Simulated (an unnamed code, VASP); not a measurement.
**AsP in VASP and in the unnamed code**

```
CELL_PARAMETERS angstrom
3.25700 0.00000 0.00000
-1.62850 2.82064 0.00000
0.00000 0.00000 28.00000
ATOMIC_POSITIONS crystal
P 0.33333 0.66667 0.50507
As 0.66667 0.33333 0.49493
```

Alike in both runs: task single point; functional PBE; dispersion D3(BJ); k mesh 9 × 9 × 1; occupations gaussian, width 0.02 eV; no spin polarisation.

```csv
,VASP,unnamed code
version,VASP 6.6.1,unnamed code
potentials or method,"VASP PAW PBE potentials, release 64 (P, As), cutoff 400 eV","scalar-relativistic, plane waves, PAW"
valence electrons in the cell,10,20
```

```tsv
	VASP	unnamed code	unnamed code less VASP
gap on the k mesh at the Fermi level (eV)	none	none	-
rms of the force components (eV/Å)	2.537	2.491	-0.0455
```

Atom by atom the forces differ by 0.046 eV/Å (rms over components). A gap of «none» marks a metal or a gap that the smearing closes. VASP's potentials hold 10 valence electrons a cell and the unnamed code's 20, so a difference there can come from the potentials and not from the codes.

Cost of the runs:

|  | VASP | unnamed code |
| --- | --- | --- |
| wall time | not given | 3.7 s |
| run on | 1 core | 1 thread |
| processor | Intel Xeon 8259CL | Intel Xeon Platinum 8559C (Emerald Rapids) |
| launch command | `mpirun -np 1 vasp_std > vasp.out` | `dft run input.yaml --threads 1 --pin off --max-ram 3072MiB --backend cpu --events-out ev --progress --plain --runs-dir out` |

Each time is that of a single run on a shared host, so it is rough. A run may also have computed things that aren't shown. The unnamed code was a development build.
